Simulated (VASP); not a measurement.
# ZrC (Fm-3m) in VASP: single point with PBE

Aim: the single point of ZrC with PBE.

All numbers are computed with VASP 6.6.1; they aren't measurements. Logs are shortened: lines on timing, memory, paths and dates and some standing lists are left out, and cuts for length are marked.

### Step 1. The cell of the first run

It takes space group Fm-3m (No. 225, cubic). Conventional cell: a = 4.491 Å, b = 4.491 Å, c = 4.491 Å, α = 90.00°, β = 90.00°, γ = 90.00°. Zr (site symmetry m-3m) has 6 C at 2.25 Å within 3.0 Å. C (site symmetry m-3m) has 6 Zr at 2.25 Å within 3.0 Å.

### Step 2. Single point, PBE

Input file POSCAR:

```
ZrC
1.0
    0.0000000000      2.2457100000      2.2457100000
    2.2457100000      0.0000000000      2.2457100000
    2.2457100000      2.2457100000      0.0000000000
Zr C
1 1
Direct
    0.0000000000      0.0000000000      0.0000000000
    0.5000000000      0.5000000000      0.5000000000
```

Input file INCAR.step1:

```
PREC     = Accurate       # precision mode
ENCUT    = 520            # plane-wave cutoff, eV
EDIFF    = 1E-6           # SCF threshold, eV
ISMEAR   = -1             # smearing method
SIGMA    = 0.1            # smearing width, eV
LREAL    = False          # projectors in reciprocal space
LASPH    = True           # aspherical terms in the spheres
NELM     = 120            # most SCF steps
ALGO     = Normal         # electronic algorithm
ISIF     = 2              # what is computed and relaxed
LWAVE    = False          # write WAVECAR
LCHARG   = True           # write CHGCAR
LMAXMIX  = 4              # l up to which the mixer works
GGA      = PE             # functional
NBANDS   = 15             # bands
GGA_COMPAT= False        
NEDOS    = 2001           # points of the DOS
LORBIT   = 11             # projections on sites
```

Input file KPOINTS.step1:

```
Automatic mesh
0
Gamma
  13 13 13
```

Input file INCAR.step2:

```
PREC     = Accurate       # precision mode
ENCUT    = 520            # plane-wave cutoff, eV
EDIFF    = 1E-6           # SCF threshold, eV
ISMEAR   = -5             # smearing method
SIGMA    = 0.1            # smearing width, eV
LREAL    = False          # projectors in reciprocal space
LASPH    = True           # aspherical terms in the spheres
NELM     = 120            # most SCF steps
ALGO     = Normal         # electronic algorithm
ISIF     = 2              # what is computed and relaxed
LWAVE    = False          # write WAVECAR
LCHARG   = False          # write CHGCAR
LMAXMIX  = 4              # l up to which the mixer works
GGA      = PE             # functional
LORBIT   = 11             # projections on sites
NBANDS   = 15             # bands
NEDOS    = 1001           # points of the DOS
ICHARG   = 11             # starting density
GGA_COMPAT= False
```

Input file KPOINTS.step2:

```
Automatic mesh
0
Gamma
  20 20 20
```

Potentials or basis: VASP PAW PBE potentials, release 64 (Zr_sv, C).

Command:

```
> cat potpaw_PBE.64/Zr_sv/POTCAR potpaw_PBE.64/C/POTCAR > POTCAR
> cp INCAR.step1 INCAR
> cp KPOINTS.step1 KPOINTS
> mpirun -np 1 vasp_std > vasp.out
> cp INCAR.step2 INCAR
> cp KPOINTS.step2 KPOINTS
> mpirun -np 1 vasp_std > vasp.out
```

OUTCAR:

```text
PREC = Accurate
   ENCUT = 520
   EDIFF = 1E-6
   ISMEAR = -5
   LREAL = False
   LASPH = True
   NELM = 120
   ISIF = 2
   GGA = PE
   LORBIT = 11
   ICHARG = 11

 ion  position               nearest neighbor table
   1  0.000  0.000  0.000-   2 2.25   2 2.25   2 2.25   2 2.25   2 2.25   2 2.25
   2  0.500  0.500  0.500-   1 2.25   1 2.25   1 2.25   1 2.25   1 2.25   1 2.25

  LATTYP: Found a face centered cubic cell.
 ALAT       =     4.4914200000

  Lattice vectors:

 A1 = (   0.0000000000,   2.2457100000,   2.2457100000)
 A2 = (   2.2457100000,   0.0000000000,   2.2457100000)
 A3 = (   2.2457100000,   2.2457100000,   0.0000000000)

Analysis of symmetry for initial positions (statically):
=====================================================================
 Subroutine PRICEL returns:
 Original cell was already a primitive cell.

 Routine SETGRP: Setting up the symmetry group for a
 face centered cubic supercell.

 Subroutine GETGRP returns: Found 48 space group operations
 (whereof 48 operations were pure point group operations)
 out of a pool of 48 trial point group operations.

The static configuration has the point symmetry O_h .

Analysis of symmetry for dynamics (positions and initial velocities):
=====================================================================
 Subroutine PRICEL returns:
 Original cell was already a primitive cell.

 Routine SETGRP: Setting up the symmetry group for a
 face centered cubic supercell.

 Subroutine GETGRP returns: Found 48 space group operations
 (whereof 48 operations were pure point group operations)
 out of a pool of 48 trial point group operations.

The dynamic configuration has the point symmetry O_h .

 Subroutine INISYM returns: Found 48 space group operations
 (whereof 48 operations are pure point group operations),
 and found     1 'primitive' translations

----------------------------------------------------------------------------------------

                                     Primitive cell

  volume of cell :      22.6512

  direct lattice vectors                    reciprocal lattice vectors
     0.000000000  2.245710000  2.245710000    -0.222646735  0.222646735  0.222646735
     2.245710000  0.000000000  2.245710000     0.222646735 -0.222646735  0.222646735
     2.245710000  2.245710000  0.000000000     0.222646735  0.222646735 -0.222646735

  length of vectors
     3.175913539  3.175913539  3.175913539     0.385635458  0.385635458  0.385635458

  position of ions in fractional coordinates (direct lattice)
     0.000000000  0.000000000  0.000000000
     0.500000000  0.500000000  0.500000000

  ion indices of the primitive-cell ions
   primitive index   ion index
                 1           1
                 2           2

----------------------------------------------------------------------------------------

 KPOINTS: Automatic mesh

Automatic generation of k-mesh.
 Grid dimensions read from file:
 generate k-points for:   20   20   20

 Generating k-lattice:

  Cartesian coordinates                     Fractional coordinates (reciprocal lattice)
    -0.011132337  0.011132337  0.011132337     0.050000000  0.000000000  0.000000000
     0.011132337 -0.011132337  0.011132337     0.000000000  0.050000000  0.000000000
     0.011132337  0.011132337 -0.011132337     0.000000000  0.000000000  0.050000000

  Length of vectors
     0.019281773  0.019281773  0.019281773

  Shift w.r.t. Gamma in fractional coordinates (k-lattice)
     0.000000000  0.000000000  0.000000000

 TETIRR: Found   1093 inequivalent tetrahedra from    48000

 Subroutine IBZKPT returns following result:
 ===========================================

 Found    256 irreducible k-points:

 Following reciprocal coordinates:
            Coordinates               Weight
  0.000000  0.000000  0.000000      1.000000
  0.050000  0.000000  0.000000      8.000000
  0.100000  0.000000  0.000000      8.000000
  0.150000  0.000000  0.000000      8.000000
  0.200000  0.000000  0.000000      8.000000
  0.250000  0.000000  0.000000      8.000000
[... 16 lines left out ...]
 -0.400000  0.050000  0.000000     24.000000
 -0.350000  0.050000  0.000000     24.000000
 [... further k-points ...]
   k-points           NKPTS =    256   k-points in BZ     NKDIM =    256   number of bands    NBANDS=     15
   number of dos      NEDOS =   1001   number of ions     NIONS =      2
   total plane-waves  NPLWV =  13824
   dimension x,y,z NGX =    24 NGY =   24 NGZ =   24
   dimension x,y,z NGXF=    48 NGYF=   48 NGZF=   48
   ions per type =               1   1
   NGX,Y,Z   is equivalent  to a cutoff of  12.56, 12.56, 12.56 a.u.
   NGXF,Y,Z  is equivalent  to a cutoff of  25.13, 25.13, 25.13 a.u.
 SYSTEM =  unknown system
   PREC   = accura    normal or accurate (medium, high low for compatibility)
   ISTART =      0    job   : 0-new  1-cont  2-samecut
   ICHARG =     11    charge: 1-file 2-atom 10-const
   ISPIN  =      1    spin polarized calculation?
   LNONCOLLINEAR =      F non collinear calculations
   LSORBIT =      F    spin-orbit coupling
   LASPH  =      T    aspherical Exc in radial PAW
   ENCUT  =  520.0 eV  38.22 Ry    6.18 a.u.   5.91  5.91  5.91*2*pi/ulx,y,z
   NELM   =    120;   NELMIN=  2; NELMDL=  0     # of ELM steps
   EDIFF  = 0.1E-05   stopping-criterion for ELM
   LREAL  =      F    real-space projection
   EDIFFG = 0.1E-04   stopping-criterion for IOM
   NSW    =      0    number of steps for IOM
   IBRION =     -1    ionic relax: 0-MD 1-quasi-New 2-CG
   NFREE  =      0    steps in history (QN), initial steepest desc. (CG)
   ISIF   =      2    stress and relaxation
   ISYM   =      2    0-nonsym 1-usesym 2-fastsym
   POTIM  = 0.5000    time-step for ionic-motion
   TEBEG  =    0.0;   TEEND  =   0.0 temperature during run
   PSTRESS=    0.0 pullay stress
   NELECT =      16.0000    total number of electrons
   NUPDOWN=      -1.0000    fix difference up-down
   EMIN   =  10.00;   EMAX   =-10.00  energy-range for DOS
   EFERMI =   0.00;   METHOD = LEGACY
   ISMEAR =    -5;   SIGMA  =   0.10  broadening in eV -4-tet -1-fermi 0-gaus
   EFERMI_NEDOS =   21; number of points for ismear=-14 and -15
   IALGO  =     38    algorithm
   IMIX   =      4    mixing-type and parameters
     AMIX     =   0.40;   BMIX     =  1.00
     AMIX_MAG =   1.60;   BMIX_MAG =  1.00
  volume/ion in A,a.u.               =      11.33        76.43
  Fermi-wavevector in a.u.,A,eV,Ry     =   1.457979  2.755180 28.921927  2.125702
  Thomas-Fermi vector in A             =   2.574717
   LORBIT       =     11    0 simple, 1 ext, 2 COOP (PROOUT), +10 PAW based schemes
   GGA     = PE    functional components
   LHFCALC =     F    Hartree Fock is set to
   AEXX    =    0.0000 exact exchange contribution
   IVDW    =     0    specifies the selected vdW correction
   LEPSILON=     F    determine dielectric tensor
   LRPA    =     F    only Hartree local field effects (RPA)
 non-spin polarized calculation
 Fermi weights with tetrahedron method with Bloechl corrections
  energy-cutoff  :      520.00
  volume of cell :       22.65
 maximum number of plane-waves:       624

 number of electron      15.9999999 magnetization

 Free energy of the ion-electron system (eV)
  ---------------------------------------------------
  ext. energy  EPLUGINS =         0.00000000
  ---------------------------------------------------
  free energy    TOTEN  =       -19.05288477 eV

  energy without entropy =      -19.05288477  energy(sigma->0) =      -19.05288477

 E-fermi :  11.2987     XC(G=0): -12.8233

 val. band max:       11.3455865641   @ k =   0.5000   0.4500   0.0000
 cond. band min:      11.2318287572   @ k =   0.2500   0.2000   0.0000
 fundamental gap:     -0.1137578068
 Fermi energy:        11.2986908697

 k-point     1 :       0.0000    0.0000    0.0000
  band No.  band energies     occupation
      1     -36.3393      2.00000
      2     -13.9222      2.00000
      3     -13.9222      2.00000
      4     -13.9222      2.00000
      5      -0.4857      2.00000
      6      12.2302      0.00000
      7      12.2302      0.00000
      8      12.2302      0.00000
      9      12.3854      0.00000
     10      12.3854      0.00000
     11      12.3854      0.00000
     12      14.4770      0.00000
     13      14.4770      0.00000
     14      20.2172      0.00000
     15      21.9724      0.00000

 k-point     2 :       0.0500    0.0000    0.0000
  band No.  band energies     occupation
      1     -36.3348      2.00000
      2     -13.9603      2.00000
      3     -13.9251      2.00000
      4     -13.9251      2.00000
      5      -0.4128      2.00000
      6      11.5991      0.33707
      7      11.7826     -0.30535
      8      11.7826     -0.17492
      9      12.5807      0.00000
     10      12.5807      0.00000
     11      12.8838      0.00000
     12      14.8697      0.00000
     13      14.8697      0.00000
     14      20.3369      0.00000
     15      22.1638      0.00000

 k-point     3 :       0.1000    0.0000    0.0000
  band No.  band energies     occupation
      1     -36.3218      2.00000
      2     -14.0692      2.00000
      3     -13.9337      2.00000
      4     -13.9337      2.00000
      5      -0.2002      2.00000
      6      10.8024      2.02531
      7      11.0927      1.98133
      8      11.0927      1.87489
      9      12.8200      0.00000
     10      12.8200      0.00000
     11      13.3189      0.00000
     12      15.7377      0.00000
     13      15.7377      0.00000
     14      20.6661      0.00000
     15      22.7116      0.00000
[... 343 lines left out ...]
 k-point    23 :      -0.4000    0.0500    0.0000
  band No.  band energies     occupation
      1     -36.1623      2.00000
      2     -15.2096      2.00000
      3     -14.0677      2.00000
      4     -14.0268      2.00000
      5       2.8216      2.00000
      6       5.9655      2.00000
      7       7.9593      2.00000
      8       8.1242      2.00000
      9      15.8702      0.00000
     10      15.8724      0.00000
     11      16.7839      0.00000
     12      19.8273      0.00000
     13      21.9274      0.00000
     14      22.8049      0.00000
     15      25.9975      0.00000

 k-point    24 :      -0.3500    0.0500    0.0000
  band No.  band energies     occupation
      1     -36.1809      2.00000
      2     -15.0871      2.00000
      3     -14.0612      2.00000
      4     -14.0095      2.00000
      5       2.3410      2.00000
      6       6.5303      2.00000
      7       8.1496      2.00000
      8       8.3895      2.00000
      9      15.2695      0.00000
     10      15.2717      0.00000
     11      16.2634      0.00000
     12      20.5893      0.00000
     13      21.1424      0.00000
     14      22.1027      0.00000
     15      26.8637      0.00000

 [... further k-points ...]
[... 5 lines left out ...]
  --------------------------------------------------------------------------------------
  -------------------------------------------------------------------------------------
  Total        5.9699032      5.9699032      5.9699032      0.0000000     -0.0000000      0.0000000
  in kB      422.2667212    422.2667212    422.2667212      0.0000000     -0.0000000      0.0000000
  external PRESSURE =     422.2667212 kB  Pullay stress =       0.0000000 kB

 VOLUME and BASIS-vectors are now :
 -----------------------------------------------------------------------------
  energy-cutoff  :      520.00
  volume of cell :       22.65
      direct lattice vectors                 reciprocal lattice vectors
     0.000000000  2.245710000  2.245710000    -0.222646735  0.222646735  0.222646735
     2.245710000  0.000000000  2.245710000     0.222646735 -0.222646735  0.222646735
     2.245710000  2.245710000  0.000000000     0.222646735  0.222646735 -0.222646735

 POSITION                                       TOTAL-FORCE (eV/Angst)
 -----------------------------------------------------------------------------------
      0.00000      0.00000      0.00000        -0.000000     -0.000000      0.000000
      2.24571      2.24571      2.24571         0.000000      0.000000     -0.000000
 -----------------------------------------------------------------------------------
    total drift:                                0.000000     -0.000000     -0.000000

  FREE ENERGIE OF THE ION-ELECTRON SYSTEM (eV)
  ---------------------------------------------------
  free  energy   TOTEN  =       -19.0528847658 eV

  energy  without entropy=      -19.0528847658  energy(sigma->0) =      -19.05288477

 total charge

# of ion       s       p       d       tot
------------------------------------------
    1        2.203   6.083   1.838  10.125
    2        0.909   1.553   0.000   2.462
--------------------------------------------------
tot          3.113   7.636   1.838  12.587
```

Wall time 51 s (1 thread of Intel Xeon 8481C, shared host); peak memory 0.21 GiB.

Results:

| Quantity | Value |
| --- | --- |
| Valence electrons inside the program's atomic spheres | Zr 10.12; C 2.46 |
